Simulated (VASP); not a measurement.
Set up this calculation in VASP 6.6.1, as the native input.

| Item | Value |
| --- | --- |
| Task | single point |
| Functional | PBE |
| Potentials or basis | VASP PAW PBE potentials, release 64 (B, O) |
| Cutoff | 600 eV |
| k mesh | 8 × 8 × 8 |
| Occupations | gaussian, width 0.1 eV |
| Spin | no spin polarisation |
| Dipole correction | no |
| Further INCAR settings | ALGO = Normal; EDIFF = 1e-06; NBANDS = 16 |

The structure of B3O lies in POSCAR:

```
B3O
1.0
   -1.4472415796      1.4472415796      3.2327993725
    1.4472415796     -1.4472415796      3.2327993725
    1.4472415796      1.4472415796     -3.2327993725
B O
3 1
Direct
    0.5000000000      0.5000000000      0.0000000000
    0.2500000000      0.7500000000      0.5000000000
    0.7500000000      0.2500000000      0.5000000000
    0.0000000000      0.0000000000      0.0000000000
```

One way to write it, as run:

INCAR

```
PREC = Accurate
ENCUT = 600
EDIFF = 1E-6
ISMEAR = 0
SIGMA = 0.1
LREAL = False
LASPH = True
NELM = 120
ALGO = Normal
ISIF = 2
LWAVE = False
LCHARG = False
GGA = PE
NBANDS = 16
GGA_COMPAT = False
```

KPOINTS

```
Automatic mesh
0
Gamma
  8 8 8
```

Potentials or basis: VASP PAW PBE potentials, release 64 (B, O).

Launch:

```console
$ cat potpaw_PBE.64/B/POTCAR potpaw_PBE.64/O/POTCAR > POTCAR
$ mpirun -np 1 vasp_std > vasp.out
```

Results of the run:

| Item | Value |
| --- | --- |
| Pressure | 10.0 GPa |
| Band gap on the k mesh | zero (an odd number of electrons rules out a gap without spin polarisation) |

Caveat: the stress differs along the axes, from 5 to 20 GPa; an odd number of electrons without spin polarisation forces a metal; a magnetic or distorted state may lie lower.

It took 19 s on 1 thread of Intel Xeon 8481C, with other jobs on the host, peak memory 0.17 GiB.
